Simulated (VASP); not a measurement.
Write the native input for VASP 6.6.1 that does the following.

| Property | Result |
| --- | --- |
| Task | electric field gradients |
| Functional | r2SCAN |
| Potentials or basis | VASP PAW PBE potentials, release 64 (Zn, S) |
| Cutoff | 520 eV |
| k mesh | 8 × 8 × 1 |
| Occupations | fermi-dirac, width 0.02 eV |
| Spin | no spin polarisation |
| Dipole correction | no |
| Further INCAR settings | LREAL = Auto; ALGO = Normal; EDIFF = 1e-08; NBANDS = 146 |

ZnS:

```
Zn S
1.0
     3.80832    0.00000    0.00000
    -1.90416    3.29810    0.00000
     0.00000    0.00000   43.62514
Zn S
14 14
Direct
  0.00000 0.00000 0.14290
  0.66667 0.33333 0.07148
  0.00000 0.00000 0.57142
  0.33333 0.66667 0.21432
  0.33333 0.66667 0.78573
  0.66667 0.33333 0.64290
  0.66667 0.33333 0.42867
  0.00000 0.00000 0.85720
  0.66667 0.33333 0.92860
  0.00000 0.00000 0.71436
  0.66667 0.33333 0.28571
  0.00000 0.00000 0.35718
  0.33333 0.66667 0.00003
  0.33333 0.66667 0.50003
  0.33333 0.66667 0.55352
  0.66667 0.33333 0.48213
  0.00000 0.00000 0.19640
  0.66667 0.33333 0.33919
  0.00000 0.00000 0.91069
  0.33333 0.66667 0.83930
  0.00000 0.00000 0.76778
  0.33333 0.66667 0.26782
  0.66667 0.33333 0.69645
  0.00000 0.00000 0.41074
  0.33333 0.66667 0.05358
  0.00000 0.00000 0.62490
  0.66667 0.33333 0.98206
  0.66667 0.33333 0.12497
```

The input as run:

POSCAR

```
ZnS
1.0
    3.8083171437      0.0000000000      0.0000000000
   -1.9041585718      3.2980993921      0.0000000000
    0.0000000000      0.0000000000     43.6251415000
Zn S
14 14
Direct
    0.0000000000      0.0000000000      0.1428991200
    0.6666666667      0.3333333333      0.0714804500
    0.0000000000      0.0000000000      0.5714154500
    0.3333333333      0.6666666667      0.2143217000
    0.3333333333      0.6666666667      0.7857332600
    0.6666666667      0.3333333333      0.6428990600
    0.6666666667      0.3333333333      0.4286660900
    0.0000000000      0.0000000000      0.8572013900
    0.6666666667      0.3333333333      0.9286019000
    0.0000000000      0.0000000000      0.7143563700
    0.6666666667      0.3333333333      0.2857094200
    0.0000000000      0.0000000000      0.3571828100
    0.3333333333      0.6666666667      0.0000256600
    0.3333333333      0.6666666667      0.5000280300
    0.3333333333      0.6666666667      0.5535239300
    0.6666666667      0.3333333333      0.4821316100
    0.0000000000      0.0000000000      0.1964006300
    0.6666666667      0.3333333333      0.3391892100
    0.0000000000      0.0000000000      0.9106885300
    0.3333333333      0.6666666667      0.8392959900
    0.0000000000      0.0000000000      0.7677829700
    0.3333333333      0.6666666667      0.2678197700
    0.6666666667      0.3333333333      0.6964519700
    0.0000000000      0.0000000000      0.4107399500
    0.3333333333      0.6666666667      0.0535846700
    0.0000000000      0.0000000000      0.6248979900
    0.6666666667      0.3333333333      0.9820625500
    0.6666666667      0.3333333333      0.1249665000
```

INCAR.step1

```
PREC     = Accurate       # precision mode
ENCUT    = 520            # plane-wave cutoff, eV
ISMEAR   = -1             # smearing method
SIGMA    = 0.02           # smearing width, eV
LREAL    = Auto         
LASPH    = True           # aspherical terms in the spheres
NELM     = 60             # most SCF steps
NBANDS   = 146            # bands
GGA      = PE             # functional
ALGO     = Normal         # electronic algorithm
EDIFF    = 1E-4           # SCF threshold, eV
LWAVE    = True           # write WAVECAR
LCHARG   = False          # write CHGCAR
LUSENCCL = False
```

INCAR.step2

```
PREC     = Accurate       # precision mode
ENCUT    = 520            # plane-wave cutoff, eV
EDIFF    = 1E-8           # SCF threshold, eV
ISMEAR   = -1             # smearing method
SIGMA    = 0.02           # smearing width, eV
LREAL    = Auto         
LASPH    = True           # aspherical terms in the spheres
NELM     = 60             # most SCF steps
ALGO     = Normal         # electronic algorithm
ISIF     = 2              # what is computed and relaxed
LWAVE    = False          # write WAVECAR
LCHARG   = False          # write CHGCAR
METAGGA  = R2SCAN         # meta-GGA
LMIXTAU  = True         
LEFG     = True         
NBANDS   = 146            # bands
ISTART   = 1            
LUSENCCL = False
```

KPOINTS

```
Automatic mesh
0
Gamma
  8 8 1
```

Potentials or basis: VASP PAW PBE potentials, release 64 (Zn, S).

The run is started by

```console
$ cat potpaw_PBE.64/Zn/POTCAR potpaw_PBE.64/S/POTCAR > POTCAR
$ cp INCAR.step1 INCAR
$ mpirun -np 1 vasp_std > vasp.out
$ cp INCAR.step2 INCAR
$ mpirun -np 1 vasp_std > vasp.out
```

Results of the run:

```
Pressure                                : 0.0 GPa
Largest force                           : 0.027 eV/Å
Band gap on the k mesh                  : 2.73 eV
Largest electric field gradient by atom : Zn +0.0, +0.5, +0.2, -0.0, -0.7, -0.9, +0.3, -0.1, -0.8, +0.1 (each value once); S +0.6, +0.7, +1.2, +0.8, +2.3, +0.9, +2.4, +1.0 (each value once) V/Å²
```

Caveat: without QUAD_EFG the Cq values of the log hold for a quadrupole moment of 1 mb, not for the nuclei; the PAW data sets were made with another functional, which shifts forces and pressure a little.

Run time: 11 min on 1 × NVIDIA H100 80GB with 1 thread of Intel(R) Xeon(R) Platinum 8481C CPU @ 2.70GHz (Sapphire Rapids), on a shared host, peak memory 1.8 GiB.
